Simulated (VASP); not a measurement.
Input of a VASP 6.6.1 run:

POSCAR

```
SrO
1.0
    0.0000000000      2.6000000000      2.6000000000
    2.6000000000      0.0000000000      2.6000000000
    2.6000000000      2.6000000000      0.0000000000
Sr O
1 1
Direct
    0.0066617339      0.0066617339      0.0066617339
    0.5000000000      0.5000000000      0.5000000000
```

Contents of INCAR.step1:

```
  ALGO = Normal
  EDIFF = 1E-5
  ENCUT = 520
  GGA = PE
  ISIF = 2
  ISMEAR = -1
  LASPH = True
  LCHARG = False
  LREAL = False
  LWAVE = True
  NBANDS = 15
  NELM = 80
  PREC = Accurate
  SIGMA = 0.05
```

Contents of INCAR.step2:

```
  AEXX = 0.25
  ALGO = Normal
  EDIFF = 1E-6
  ENCUT = 520
  GGA = PE
  ISIF = 2
  ISMEAR = -1
  ISTART = 1
  LASPH = True
  LCHARG = False
  LHFCALC = True
  LREAL = False
  LWAVE = False
  NBANDS = 15
  NELM = 80
  PREC = Accurate
  PRECFOCK = Normal
  SIGMA = 0.05
```

File KPOINTS:

```
k-points
0
Gamma
  4 4 4
```

Potentials or basis: VASP PAW PBE potentials, release 64 (Sr_sv, O).

Launch:

```console
$ cat potpaw_PBE.64/Sr_sv/POTCAR potpaw_PBE.64/O/POTCAR > POTCAR
$ cp INCAR.step1 INCAR
$ mpirun -np 1 vasp_std > vasp.out
$ cp INCAR.step2 INCAR
$ mpirun -np 1 vasp_std > vasp.out
```

Task: What does it give for the pressure?

Result: -1.9 GPa.

Task: Estimate the band gap on the k mesh.

Result: 5.54 eV (least direct gap 5.66 eV).

Task: Predict the largest force.

Result: 0.116 eV/Å.

Forces on the atoms (eV/Å):
```
Sr  -0.067 -0.067 -0.067
O    0.067  0.067  0.067
```

Caveat: the k points lie up to 0.52 Å⁻¹ apart; the PAW data sets were made with another functional, which shifts forces and pressure a little. A k mesh can miss the band edges.

Time and hardware: the PBE0 single point behind this (2 atoms in its input) needed 6.4 min on one MPI rank of Intel Xeon 6975P-C (Granite Rapids). The host was shared, so the time is rough.
